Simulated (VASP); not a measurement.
# Mn (P6/mmm) in VASP: single point with PBE

Aim: the single point of Mn with PBE.

All numbers are computed with VASP 6.6.1; they aren't measurements. Logs are shortened: lines on timing, memory, paths and dates and some standing lists are left out, and cuts for length are marked.

## Step 1: The cell of the first run

The structure is hexagonal, space group P6/mmm (No. 191). The conventional cell has a = 3.799 Å, b = 3.799 Å, c = 2.383 Å, α = 90.00°, β = 90.00°, γ = 120.00°. Mn (site symmetry 6/mmm) has 14 Mn at 2.38 to 2.50 Å within 3.1 Å. Within 2.9 Å of Mn (site symmetry -6m2) lie 11 Mn at 2.19 to 2.50 Å.

This isn't the form of Mn at room conditions, which is a 58-atom cubic cell.

## Step 2: Single point, PBE (9.93 Å³/atom)

INCAR

```
SYSTEM = Mn
PREC = Accurate
ENCUT = 680
EDIFF = 1E-6
ISMEAR = -1
SIGMA = 0.1
LREAL = .FALSE.
LASPH = .TRUE.
NELM = 120
ALGO = Normal
ISIF = 2
LWAVE = .FALSE.
LCHARG = .TRUE.
GGA = PE
LELF = .TRUE.
LVHAR = .TRUE.
NBANDS = 30
GGA_COMPAT = .FALSE.
```

KPOINTS

```
regular mesh
0
G
  12 12 17
  0 0 0
```

POSCAR

```
Mn
1.0
    3.7991207974      0.0000000000      0.0000000000
   -1.8995603987      3.2901351226      0.0000000000
    0.0000000000      0.0000000000      2.3828256491
Mn
3
Direct
    0.0000000000      0.0000000000      0.0000000000
    0.3333333333      0.6666666667      0.5000000000
    0.6666666667      0.3333333333      0.5000000000
```

Potentials or basis: VASP PAW PBE potentials, release 64 (Mn_sv).

Started as:

```
$ cat potpaw_PBE.64/Mn_sv/POTCAR > POTCAR
$ mpirun -np 1 vasp_std > vasp.out
```

OUTCAR:

```text
SYSTEM = Mn
   PREC = Accurate
   ENCUT = 680
   EDIFF = 1E-6
   ISMEAR = -1
   LREAL = .FALSE.
   LASPH = .TRUE.
   NELM = 120
   ISIF = 2
   GGA = PE

 ion  position               nearest neighbor table
   1  0.000  0.000  0.000-   2 2.50   3 2.50   2 2.50   3 2.50   3 2.50   3 2.50   2 2.50   2 2.50
                             3 2.50   3 2.50   2 2.50   2 2.50
   2  0.333  0.667  0.500-   3 2.19   3 2.19   3 2.19   1 2.50   1 2.50   1 2.50   1 2.50   1 2.50
                             1 2.50
   3  0.667  0.333  0.500-   2 2.19   2 2.19   2 2.19   1 2.50   1 2.50   1 2.50   1 2.50   1 2.50
                             1 2.50

  LATTYP: Found a hexagonal cell.
 ALAT       =     3.7991207974
 C/A-ratio  =     0.6272044971

  Lattice vectors:

 A1 = (   3.7991207974,   0.0000000000,   0.0000000000)
 A2 = (  -1.8995603987,   3.2901351226,   0.0000000000)
 A3 = (   0.0000000000,   0.0000000000,   2.3828256491)

Analysis of symmetry for initial positions (statically):
=====================================================================
 Subroutine PRICEL returns:
 Original cell was already a primitive cell.

 Routine SETGRP: Setting up the symmetry group for a
 hexagonal supercell.

 Subroutine GETGRP returns: Found 24 space group operations
 (whereof 24 operations were pure point group operations)
 out of a pool of 24 trial point group operations.

The static configuration has the point symmetry D_6h.

Analysis of symmetry for dynamics (positions and initial velocities):
=====================================================================
 Subroutine PRICEL returns:
 Original cell was already a primitive cell.

 Routine SETGRP: Setting up the symmetry group for a
 hexagonal supercell.

 Subroutine GETGRP returns: Found 24 space group operations
 (whereof 24 operations were pure point group operations)
 out of a pool of 24 trial point group operations.

The dynamic configuration has the point symmetry D_6h.

 Subroutine INISYM returns: Found 24 space group operations
 (whereof 24 operations are pure point group operations),
 and found     1 'primitive' translations

----------------------------------------------------------------------------------------

                                     Primitive cell

  volume of cell :      29.7844

  direct lattice vectors                    reciprocal lattice vectors
     3.799120797  0.000000000  0.000000000     0.263218795  0.151969442  0.000000000
    -1.899560399  3.290135123  0.000000000     0.000000000  0.303938885  0.000000000
     0.000000000  0.000000000  2.382825649     0.000000000  0.000000000  0.419669815

  length of vectors
     3.799120797  3.799120797  2.382825649     0.303938885  0.303938885  0.419669815

  position of ions in fractional coordinates (direct lattice)
     0.000000000  0.000000000  0.000000000
     0.333333333  0.666666667  0.500000000
     0.666666667  0.333333333  0.500000000

  ion indices of the primitive-cell ions
   primitive index   ion index
                 1           1
                 2           2
                 3           3

----------------------------------------------------------------------------------------

 KPOINTS: regular mesh

Automatic generation of k-mesh.
 Grid dimensions read from file:
 generate k-points for:   12   12   17

 Generating k-lattice:

  Cartesian coordinates                     Fractional coordinates (reciprocal lattice)
     0.021934900  0.012664120  0.000000000     0.083333333  0.000000000  0.000000000
     0.000000000  0.025328240  0.000000000     0.000000000  0.083333333  0.000000000
     0.000000000  0.000000000  0.024686460     0.000000000  0.000000000  0.058823529

  Length of vectors
     0.025328240  0.025328240  0.024686460

  Shift w.r.t. Gamma in fractional coordinates (k-lattice)
     0.000000000  0.000000000  0.000000000

 Subroutine IBZKPT returns following result:
 ===========================================

 Found    171 irreducible k-points:

 Following reciprocal coordinates:
            Coordinates               Weight
  0.000000  0.000000  0.000000      1.000000
  0.083333 -0.000000  0.000000      6.000000
  0.166667 -0.000000  0.000000      6.000000
  0.250000  0.000000  0.000000      6.000000
  0.333333 -0.000000  0.000000      6.000000
  0.416667 -0.000000  0.000000      6.000000
[... 16 lines left out ...]
  0.250000  0.000000  0.058824     12.000000
  0.333333 -0.000000  0.058824     12.000000
 [... further k-points ...]
   k-points           NKPTS =    171   k-points in BZ     NKDIM =    171   number of bands    NBANDS=     30
   number of dos      NEDOS =    301   number of ions     NIONS =      3
   total plane-waves  NPLWV =  20480
   dimension x,y,z NGX =    32 NGY =   32 NGZ =   20
   dimension x,y,z NGXF=    64 NGYF=   64 NGZF=   40
   ions per type =               3
   NGX,Y,Z   is equivalent  to a cutoff of  14.00, 14.00, 13.95 a.u.
   NGXF,Y,Z  is equivalent  to a cutoff of  28.01, 28.01, 27.91 a.u.
 SYSTEM =  Mn
   PREC   = accura    normal or accurate (medium, high low for compatibility)
   ISTART =      0    job   : 0-new  1-cont  2-samecut
   ICHARG =      2    charge: 1-file 2-atom 10-const
   ISPIN  =      1    spin polarized calculation?
   LNONCOLLINEAR =      F non collinear calculations
   LSORBIT =      F    spin-orbit coupling
   LASPH  =      T    aspherical Exc in radial PAW
   ENCUT  =  680.0 eV  49.98 Ry    7.07 a.u.   8.08  8.08  5.07*2*pi/ulx,y,z
   NELM   =    120;   NELMIN=  2; NELMDL= -5     # of ELM steps
   EDIFF  = 0.1E-05   stopping-criterion for ELM
   LREAL  =      F    real-space projection
   EDIFFG = 0.1E-04   stopping-criterion for IOM
   NSW    =      0    number of steps for IOM
   IBRION =     -1    ionic relax: 0-MD 1-quasi-New 2-CG
   NFREE  =      0    steps in history (QN), initial steepest desc. (CG)
   ISIF   =      2    stress and relaxation
   ISYM   =      2    0-nonsym 1-usesym 2-fastsym
   POTIM  = 0.5000    time-step for ionic-motion
   TEBEG  =    0.0;   TEEND  =   0.0 temperature during run
   PSTRESS=    0.0 pullay stress
   NELECT =      45.0000    total number of electrons
   NUPDOWN=      -1.0000    fix difference up-down
   EMIN   =  10.00;   EMAX   =-10.00  energy-range for DOS
   EFERMI =   0.00;   METHOD = LEGACY
   ISMEAR =    -1;   SIGMA  =   0.10  broadening in eV -4-tet -1-fermi 0-gaus
   EFERMI_NEDOS =   21; number of points for ismear=-14 and -15
   IALGO  =     38    algorithm
   IMIX   =      4    mixing-type and parameters
     AMIX     =   0.40;   BMIX     =  1.00
     AMIX_MAG =   1.60;   BMIX_MAG =  1.00
  volume/ion in A,a.u.               =       9.93        67.00
  Fermi-wavevector in a.u.,A,eV,Ry     =   1.878521  3.549889 48.012779  3.528840
  Thomas-Fermi vector in A             =   2.922550
   LORBIT       =      0    0 simple, 1 ext, 2 COOP (PROOUT), +10 PAW based schemes
   GGA     = PE    functional components
   LHFCALC =     F    Hartree Fock is set to
   AEXX    =    0.0000 exact exchange contribution
   IVDW    =     0    specifies the selected vdW correction
   LEPSILON=     F    determine dielectric tensor
   LRPA    =     F    only Hartree local field effects (RPA)
 non-spin polarized calculation
  energy-cutoff  :      680.00
  volume of cell :       29.78
 maximum number of plane-waves:      1220
   NGX = 17   NGY = 17   NGZ = 11

 number of electron      45.0000020 magnetization

 Free energy of the ion-electron system (eV)
  ---------------------------------------------------
  ext. energy  EPLUGINS =         0.00000000
  ---------------------------------------------------
  free energy    TOTEN  =       -26.90064826 eV

  energy without entropy =      -26.80026168  energy(sigma->0) =      -26.85045497

 E-fermi :  15.3365     XC(G=0): -14.6127

 val. band max:       15.3353945497   @ k =   0.0000   0.0000   0.0588
 cond. band min:      15.3373813334   @ k =   0.2500   0.0833   0.2353
 fundamental gap:      0.0019867837
 Fermi energy:        15.3365104757

 k-point     1 :       0.0000    0.0000    0.0000
  band No.  band energies     occupation
      1     -64.0131      2.00000
      2     -63.6761      2.00000
      3     -63.6588      2.00000
      4     -33.0119      2.00000
      5     -33.0119      2.00000
      6     -32.6043      2.00000
[... 22 lines left out ...]
     29      24.7372      0.00000
     30      24.7572      0.00000

 k-point     2 :       0.0833   -0.0000    0.0000
  band No.  band energies     occupation
      1     -64.0073      2.00000
      2     -63.6807      2.00000
      3     -63.6602      2.00000
      4     -33.0313      2.00000
      5     -33.0163      2.00000
      6     -32.5807      2.00000
[... 22 lines left out ...]
     29      23.1674      0.00000
     30      23.3434      0.00000

 k-point     3 :       0.1667   -0.0000    0.0000
  band No.  band energies     occupation
      1     -63.9903      2.00000
      2     -63.6945      2.00000
      3     -63.6640      2.00000
      4     -33.0763      2.00000
      5     -33.0171      2.00000
      6     -32.5226      2.00000
[... 22 lines left out ...]
     29      21.5499      0.00000
     30      21.9920      0.00000

 k-point     4 :       0.2500    0.0000    0.0000
  band No.  band energies     occupation
      1     -63.9639      2.00000
      2     -63.7164      2.00000
      3     -63.6692      2.00000
      4     -33.1267      2.00000
      5     -32.9962      2.00000
      6     -32.4510      2.00000
[... 616 lines left out ...]
     29      21.6435      0.00000
     30      22.1201      0.00000

 k-point    23 :       0.2500    0.0000    0.0588
  band No.  band energies     occupation
      1     -63.9605      2.00000
      2     -63.7138      2.00000
      3     -63.6671      2.00000
      4     -33.1216      2.00000
      5     -32.9924      2.00000
      6     -32.4482      2.00000
[... 22 lines left out ...]
     29      20.1678      0.00000
     30      20.8571      0.00000

 k-point    24 :       0.3333   -0.0000    0.0588
  band No.  band energies     occupation
      1     -63.9280      2.00000
      2     -63.7420      2.00000
      3     -63.6722      2.00000
      4     -33.1636      2.00000
      5     -32.9424      2.00000
      6     -32.4019      2.00000
[... 22 lines left out ...]
     29      18.9187      0.00000
     30      19.6832      0.00000

 [... further k-points ...]

------------------------ aborting loop because EDIFF is reached ----------------------------------------

  FORCE on cell =-STRESS in cart. coord.  units (eV):
  Direction    XX          YY          ZZ          XY          YZ          ZX
  --------------------------------------------------------------------------------------
  -------------------------------------------------------------------------------------
  Total        4.8630966      4.8630966      4.5678152      0.0000000     -0.0000000      0.0000000
  in kB      261.5979744    261.5979744    245.7140600      0.0000000     -0.0000000      0.0000000
  external PRESSURE =     256.3033363 kB  Pullay stress =       0.0000000 kB

 VOLUME and BASIS-vectors are now :
 -----------------------------------------------------------------------------
  energy-cutoff  :      680.00
  volume of cell :       29.78
      direct lattice vectors                 reciprocal lattice vectors
     3.799120797  0.000000000  0.000000000     0.263218795  0.151969442  0.000000000
    -1.899560399  3.290135123  0.000000000     0.000000000  0.303938885  0.000000000
     0.000000000  0.000000000  2.382825649     0.000000000  0.000000000  0.419669815

 POSITION                                       TOTAL-FORCE (eV/Angst)
 -----------------------------------------------------------------------------------
      0.00000      0.00000      0.00000         0.000000      0.000000      0.000000
     -0.00000      2.19342      1.19141         0.000000      0.000000      0.000000
      1.89956      1.09671      1.19141        -0.000000      0.000000     -0.000000
 -----------------------------------------------------------------------------------
    total drift:                               -0.000000      0.000000     -0.000000

  FREE ENERGIE OF THE ION-ELECTRON SYSTEM (eV)
  ---------------------------------------------------
  free  energy   TOTEN  =       -26.9006482632 eV

  energy  without entropy=      -26.8002616773  energy(sigma->0) =      -26.85045497
```

Run time: 2.6 min. Hardware: 1 thread of Intel Xeon Platinum 8259CL at 2.50GHz (Skylake/Cascade Lake), shared host; peak memory 0.28 GiB.

Results:

```
Free energy            : -26.9006 eV
Pressure               : 25.6 GPa
Band gap on the k mesh : zero (an odd number of electrons rules out a gap without spin polarisation)
```

Stress tensor (GPa, compression positive):
```
26.16  0.00  0.00
 0.00 26.16  0.00
 0.00  0.00 24.57
```

Levels at points of the mesh, in eV from the Fermi level:
| k point | band 20 | band 21 | band 22 | band 23 | band 24 | band 25 | band 26 | band 27 |
| --- | --- | --- | --- | --- | --- | --- | --- | --- |
| (0.00, 0.00, 0.00) | -1.26 | -0.62 | -0.62 | -0.11 | -0.11 | 0.00 | 0.00 | 2.20 |
| (0.50, 0.00, 0.00) | -1.27 | -1.08 | 0.07 | 0.16 | 1.35 | 1.35 | 1.58 | 1.61 |

Caveat: the cell stands under pressure; the run has no spin polarisation.
